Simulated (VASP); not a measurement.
# HoMoN2 (P4/mmm) in VASP: further runs

Runs on HoMoN2. Level: PBE. Tasks: single point.

Everything below comes from runs of VASP 6.6.1. Logs are shortened: lines on timing, memory, paths and dates and some standing lists are left out, and cuts for length are marked.

## Step 1: The cell of the first run

Symmetry: P4/mmm, No. 123, tetragonal system. The conventional cell has a = 3.978 Å, b = 3.978 Å, c = 3.242 Å, α = 90.00°, β = 90.00°, γ = 90.00°. Within 3.4 Å of Ho (site symmetry 4/mmm) lie 8 N at 2.57 Å and 2 Ho at 3.24 Å and 8 Mo at 3.25 Å. Within 2.6 Å of Mo (site symmetry 4/mmm) lie 4 N at 1.99 Å. Within 2.6 Å of N (site symmetry mmm) lie 2 Mo at 1.99 Å and 4 Ho at 2.57 Å.

The cell was generated, and may not be a known phase.

## Step 2: Single point, PBE, collinear spin

The input, INCAR:

```
  ALGO = Normal
  EDIFF = 1E-6
  ENCUT = 600
  GGA = PE
  GGA_COMPAT = F
  ISIF = 2
  ISMEAR = 0
  ISPIN = 2
  LASPH = T
  LCHARG = T
  LELF = T
  LMAXMIX = 6
  LORBIT = 11
  LREAL = F
  LVHAR = T
  LWAVE = F
  MAGMOM = 0 1 0 0
  NBANDS = 28
  NELM = 200
  PREC = Accurate
  SIGMA = 0.15
```

The input, KPOINTS:

```
k-points
0
Gamma
  3 3 4
```

The input, POSCAR:

```
HoMoN2
1.0
    3.9776252561      0.0000000000      0.0000000000
    0.0000000000      3.9776252561      0.0000000000
    0.0000000000      0.0000000000      3.2423325966
Ho Mo N
1 1 2
Direct
    0.5000000000      0.5000000000      0.0000000000
    0.0000000000      0.0000000000      0.5000000000
    0.5000000000      0.0000000000      0.5000000000
    0.0000000000      0.5000000000      0.5000000000
```

Potentials or basis: VASP PAW PBE potentials, release 64 (Ho_3, Mo_sv, N), 4f in core.

Command:

```sh
> cat potpaw_PBE.64/Ho_3/POTCAR potpaw_PBE.64/Mo_sv/POTCAR potpaw_PBE.64/N/POTCAR > POTCAR
> mpirun -np 1 vasp_std > vasp.out
```

OUTCAR:

```text
EDIFF = 1E-6
   ENCUT = 600
   GGA = PE
   ISIF = 2
   ISMEAR = 0
   ISPIN = 2
   LASPH = T
   LORBIT = 11
   LREAL = F
   NELM = 200
   PREC = Accurate

 ion  position               nearest neighbor table
   1  0.500  0.500  0.000-   3 2.57   4 2.57   3 2.57   4 2.57   3 2.57   3 2.57   4 2.57   4 2.57
                             2 3.25   2 3.25   2 3.25   2 3.25   2 3.25   2 3.25   2 3.25   2 3.25
   2  0.000  0.000  0.500-   3 1.99   4 1.99   4 1.99   3 1.99   1 3.25   1 3.25   1 3.25   1 3.25
                             1 3.25   1 3.25   1 3.25   1 3.25
   3  0.500  0.000  0.500-   2 1.99   2 1.99   1 2.57   1 2.57   1 2.57   1 2.57
   4  0.000  0.500  0.500-   2 1.99   2 1.99   1 2.57   1 2.57   1 2.57   1 2.57

  LATTYP: Found a simple tetragonal cell.
 ALAT       =     3.9776252561
 C/A-ratio  =     0.8151428020

  Lattice vectors:

 A1 = (   3.9776252561,   0.0000000000,   0.0000000000)
 A2 = (   0.0000000000,   3.9776252561,   0.0000000000)
 A3 = (   0.0000000000,   0.0000000000,   3.2423325966)

Analysis of symmetry for initial positions (statically):
=====================================================================
 Subroutine PRICEL returns:
 Original cell was already a primitive cell.

 Routine SETGRP: Setting up the symmetry group for a
 simple tetragonal supercell.

 Subroutine GETGRP returns: Found 16 space group operations
 (whereof 16 operations were pure point group operations)
 out of a pool of 16 trial point group operations.

The static configuration has the point symmetry D_4h.

Analysis of symmetry for dynamics (positions and initial velocities):
=====================================================================
 Subroutine PRICEL returns:
 Original cell was already a primitive cell.

 Routine SETGRP: Setting up the symmetry group for a
 simple tetragonal supercell.

 Subroutine GETGRP returns: Found 16 space group operations
 (whereof 16 operations were pure point group operations)
 out of a pool of 16 trial point group operations.

The dynamic configuration has the point symmetry D_4h.

Analysis of structural, dynamic, and magnetic symmetry:
=====================================================================
 Subroutine PRICEL returns:
 Original cell was already a primitive cell.

 Routine SETGRP: Setting up the symmetry group for a
 simple tetragonal supercell.

 Subroutine GETGRP returns: Found 16 space group operations
 (whereof 16 operations were pure point group operations)
 out of a pool of 16 trial point group operations.

The overall configuration has the point symmetry D_4h.

 Subroutine INISYM returns: Found 16 space group operations
 (whereof 16 operations are pure point group operations),
 and found     1 'primitive' translations

----------------------------------------------------------------------------------------

                                     Primitive cell

  volume of cell :      51.2986

  direct lattice vectors                    reciprocal lattice vectors
     3.977625256  0.000000000  0.000000000     0.251406288  0.000000000  0.000000000
     0.000000000  3.977625256  0.000000000     0.000000000  0.251406288  0.000000000
     0.000000000  0.000000000  3.242332597     0.000000000  0.000000000  0.308419932

  length of vectors
     3.977625256  3.977625256  3.242332597     0.251406288  0.251406288  0.308419932

  position of ions in fractional coordinates (direct lattice)
     0.500000000  0.500000000  0.000000000
     0.000000000  0.000000000  0.500000000
     0.500000000  0.000000000  0.500000000
     0.000000000  0.500000000  0.500000000

  ion indices of the primitive-cell ions
   primitive index   ion index
                 1           1
                 2           2
                 3           3
                 4           4

----------------------------------------------------------------------------------------

 KPOINTS: k-points

Automatic generation of k-mesh.
 Grid dimensions read from file:
 generate k-points for:    3    3    4

 Generating k-lattice:

  Cartesian coordinates                     Fractional coordinates (reciprocal lattice)
     0.083802096  0.000000000  0.000000000     0.333333333  0.000000000  0.000000000
     0.000000000  0.083802096  0.000000000     0.000000000  0.333333333  0.000000000
     0.000000000  0.000000000  0.077104983     0.000000000  0.000000000  0.250000000

  Length of vectors
     0.083802096  0.083802096  0.077104983

  Shift w.r.t. Gamma in fractional coordinates (k-lattice)
     0.000000000  0.000000000  0.000000000

 Subroutine IBZKPT returns following result:
 ===========================================

 Found      9 irreducible k-points:

 Following reciprocal coordinates:
            Coordinates               Weight
  0.000000  0.000000  0.000000      1.000000
  0.333333  0.000000  0.000000      4.000000
  0.333333  0.333333  0.000000      4.000000
  0.000000  0.000000  0.250000      2.000000
  0.333333  0.000000  0.250000      8.000000
  0.333333  0.333333  0.250000      8.000000
  0.000000  0.000000  0.500000      1.000000
  0.333333  0.000000  0.500000      4.000000
  0.333333  0.333333  0.500000      4.000000
   k-points           NKPTS =      9   k-points in BZ     NKDIM =      9   number of bands    NBANDS=     28
   number of dos      NEDOS =    301   number of ions     NIONS =      4
   total plane-waves  NPLWV =  28672
   dimension x,y,z NGX =    32 NGY =   32 NGZ =   28
   dimension x,y,z NGXF=    64 NGYF=   64 NGZF=   56
   ions per type =               1   1   2
   NGX,Y,Z   is equivalent  to a cutoff of  13.37, 13.37, 14.36 a.u.
   NGXF,Y,Z  is equivalent  to a cutoff of  26.75, 26.75, 28.71 a.u.
 SYSTEM =  unknown system
   PREC   = accura    normal or accurate (medium, high low for compatibility)
   ISTART =      0    job   : 0-new  1-cont  2-samecut
   ICHARG =      2    charge: 1-file 2-atom 10-const
   ISPIN  =      2    spin polarized calculation?
   LNONCOLLINEAR =      F non collinear calculations
   LSORBIT =      F    spin-orbit coupling
   LASPH  =      T    aspherical Exc in radial PAW
   ENCUT  =  600.0 eV  44.10 Ry    6.64 a.u.   7.94  7.94  6.48*2*pi/ulx,y,z
   NELM   =    200;   NELMIN=  2; NELMDL= -5     # of ELM steps
   EDIFF  = 0.1E-05   stopping-criterion for ELM
   LREAL  =      F    real-space projection
   EDIFFG = 0.1E-04   stopping-criterion for IOM
   NSW    =      0    number of steps for IOM
   IBRION =     -1    ionic relax: 0-MD 1-quasi-New 2-CG
   NFREE  =      0    steps in history (QN), initial steepest desc. (CG)
   ISIF   =      2    stress and relaxation
   ISYM   =      2    0-nonsym 1-usesym 2-fastsym
   POTIM  = 0.5000    time-step for ionic-motion
   TEBEG  =    0.0;   TEEND  =   0.0 temperature during run
   PSTRESS=    0.0 pullay stress
   NELECT =      33.0000    total number of electrons
   NUPDOWN=      -1.0000    fix difference up-down
   EMIN   =  10.00;   EMAX   =-10.00  energy-range for DOS
   EFERMI =   0.00;   METHOD = LEGACY
   ISMEAR =     0;   SIGMA  =   0.15  broadening in eV -4-tet -1-fermi 0-gaus
   EFERMI_NEDOS =   21; number of points for ismear=-14 and -15
   IALGO  =     38    algorithm
   IMIX   =      4    mixing-type and parameters
     AMIX     =   0.40;   BMIX     =  1.00
     AMIX_MAG =   1.60;   BMIX_MAG =  1.00
  volume/ion in A,a.u.               =      12.82        86.54
  Fermi-wavevector in a.u.,A,eV,Ry     =   1.413224  2.670606 27.173589  1.997202
  Thomas-Fermi vector in A             =   2.534892
   LORBIT       =     11    0 simple, 1 ext, 2 COOP (PROOUT), +10 PAW based schemes
   GGA     = PE    functional components
   LHFCALC =     F    Hartree Fock is set to
   AEXX    =    0.0000 exact exchange contribution
   IVDW    =     0    specifies the selected vdW correction
   LEPSILON=     F    determine dielectric tensor
   LRPA    =     F    only Hartree local field effects (RPA)
 spin polarized calculation
 Gauss-broadening in eV      SIGMA  =   0.15
  energy-cutoff  :      600.00
  volume of cell :       51.30
 maximum number of plane-waves:      1724
 NGX is ok and might be reduce to    32
   NGX = 15   NGY = 15   NGZ = 13

 number of electron      33.0000004 magnetization      -0.0002095

 number of electron      33.0000004 magnetization       0.0000245

 Free energy of the ion-electron system (eV)
  ---------------------------------------------------
  ext. energy  EPLUGINS =         0.00000000
  ---------------------------------------------------
  free energy    TOTEN  =       -36.45098081 eV

  energy without entropy =      -36.44467345  energy(sigma->0) =      -36.44782713

 E-fermi :   7.4628     XC(G=0): -12.2303

 val. band max:        7.2465185144   @ k =   0.0000   0.0000   0.2500
 cond. band min:       7.4665525988   @ k =   0.0000   0.0000   0.0000
 fundamental gap:      0.2200340844
 Fermi energy:         7.4627776211

 spin component 1

 k-point     1 :       0.0000    0.0000    0.0000
  band No.  band energies     occupation
      1     -53.8255      1.00000
      2     -28.1369      1.00000
      3     -28.1369      1.00000
      4     -27.5599      1.00000
      5     -16.1484      1.00000
      6     -16.1484      1.00000
[... 20 lines left out ...]
     27      17.4287      0.00000
     28      17.4287      0.00000

 k-point     2 :       0.3333    0.0000    0.0000
  band No.  band energies     occupation
      1     -53.8248      1.00000
      2     -28.1731      1.00000
      3     -28.1328      1.00000
      4     -27.5571      1.00000
      5     -16.3294      1.00000
      6     -16.1516      1.00000
[... 20 lines left out ...]
     27      17.8600      0.00000
     28      20.5523      0.00000

 k-point     3 :       0.3333    0.3333    0.0000
  band No.  band energies     occupation
      1     -53.8239      1.00000
      2     -28.1743      1.00000
      3     -28.1718      1.00000
      4     -27.5547      1.00000
      5     -16.3026      1.00000
      6     -16.2814      1.00000
[... 150 lines left out ...]
      2     -28.1572      1.00000
      3     -28.1152      1.00000
      4     -27.7328      1.00000
      5     -16.8664      1.00000
      6     -16.1338      1.00000
[... 20 lines left out ...]
     27      18.5588      0.00000
     28      18.6017      0.00000

 k-point     9 :       0.3333    0.3333    0.5000
  band No.  band energies     occupation
      1     -53.8114      1.00000
      2     -28.1532      1.00000
      3     -28.1517      1.00000
      4     -27.7290      1.00000
      5     -16.8328      1.00000
      6     -16.1383      1.00000
[... 20 lines left out ...]
     27      16.9221      0.00000
     28      20.1818      0.00000
 Fermi energy:         7.4627776211

 spin component 2

 k-point     1 :       0.0000    0.0000    0.0000
  band No.  band energies     occupation
      1     -53.8255      1.00000
      2     -28.1369      1.00000
      3     -28.1369      1.00000
      4     -27.5599      1.00000
      5     -16.1484      1.00000
      6     -16.1484      1.00000
[... 20 lines left out ...]
     27      17.4287      0.00000
     28      17.4287      0.00000

 k-point     2 :       0.3333    0.0000    0.0000
  band No.  band energies     occupation
      1     -53.8248      1.00000
      2     -28.1731      1.00000
      3     -28.1328      1.00000
      4     -27.5571      1.00000
      5     -16.3294      1.00000
      6     -16.1516      1.00000
[... 20 lines left out ...]
     27      17.8600      0.00000
     28      20.5548      0.00000

 k-point     3 :       0.3333    0.3333    0.0000
  band No.  band energies     occupation
      1     -53.8239      1.00000
      2     -28.1743      1.00000
      3     -28.1718      1.00000
      4     -27.5547      1.00000
      5     -16.3026      1.00000
      6     -16.2814      1.00000
[... 151 lines left out ...]
      3     -28.1152      1.00000
      4     -27.7328      1.00000
      5     -16.8664      1.00000
      6     -16.1338      1.00000
[... 20 lines left out ...]
     27      18.5588      0.00000
     28      18.6017      0.00000

 k-point     9 :       0.3333    0.3333    0.5000
  band No.  band energies     occupation
      1     -53.8114      1.00000
      2     -28.1532      1.00000
      3     -28.1517      1.00000
      4     -27.7290      1.00000
      5     -16.8328      1.00000
      6     -16.1383      1.00000
[... 20 lines left out ...]
     27      16.9221      0.00000
     28      20.1887      0.00000

------------------------ aborting loop because EDIFF is reached ----------------------------------------

  FORCE on cell =-STRESS in cart. coord.  units (eV):
  Direction    XX          YY          ZZ          XY          YZ          ZX
  --------------------------------------------------------------------------------------
  -------------------------------------------------------------------------------------
  Total        0.0084504      0.0084504      0.1445827      0.0000000      0.0000000     -0.0000000
  in kB        0.2639263      0.2639263      4.5156632      0.0000000      0.0000000     -0.0000000
  external PRESSURE =       1.6811720 kB  Pullay stress =       0.0000000 kB

 VOLUME and BASIS-vectors are now :
 -----------------------------------------------------------------------------
  energy-cutoff  :      600.00
  volume of cell :       51.30
      direct lattice vectors                 reciprocal lattice vectors
     3.977625256  0.000000000  0.000000000     0.251406288  0.000000000  0.000000000
     0.000000000  3.977625256  0.000000000     0.000000000  0.251406288  0.000000000
     0.000000000  0.000000000  3.242332597     0.000000000  0.000000000  0.308419932

 POSITION                                       TOTAL-FORCE (eV/Angst)
 -----------------------------------------------------------------------------------
      1.98881      1.98881      0.00000         0.000000      0.000000      0.000000
      0.00000      0.00000      1.62117         0.000000      0.000000      0.000000
      1.98881      0.00000      1.62117         0.000000      0.000000      0.000000
      0.00000      1.98881      1.62117         0.000000      0.000000      0.000000
 -----------------------------------------------------------------------------------
    total drift:                                0.000000     -0.000000     -0.000000

  FREE ENERGIE OF THE ION-ELECTRON SYSTEM (eV)
  ---------------------------------------------------
  free  energy   TOTEN  =       -36.4509808130 eV

  energy  without entropy=      -36.4446734470  energy(sigma->0) =      -36.44782713

 total charge

# of ion       s       p       d       tot
------------------------------------------
    1        0.300   6.733   1.254   8.287
    2        2.357   6.307   3.849  12.513
    3        1.254   2.468   0.000   3.723
    4        1.254   2.468   0.000   3.723
--------------------------------------------------
tot          5.166  17.977   5.102  28.245

 magnetization (x)

# of ion       s       p       d       tot
------------------------------------------
    1       -0.000  -0.000   0.000   0.000
    2        0.000  -0.000   0.000   0.000
    3       -0.000   0.000   0.000   0.000
    4       -0.000   0.000   0.000   0.000
--------------------------------------------------
tot         -0.000   0.000   0.000   0.000
```

It took 16 s on 1 thread of Intel Xeon 6975P-C (Granite Rapids), shared host; peak memory 0.21 GiB.

Results:

```
Free energy                                           : -36.4510 eV
Pressure                                              : 0.2 GPa
Net moment                                            : 0.00 μB per cell
Valence electrons inside the program's atomic spheres : Ho 8.29; Mo 12.51; N 3.72
```

Caveat: the k points lie up to 0.53 Å⁻¹ apart; the magnetic or orbital state may not be the lowest; the moments typed at the start vanished in this run; spin-orbit coupling is left out, which moves the levels of the heavy elements; the 4f electrons are frozen in the core, so they carry no moment and show no levels. With open d or f shells a metallic result of PBE can be an artefact of self-interaction; +U or a hybrid may open a gap.

(Part 1 of 2 ends here.)
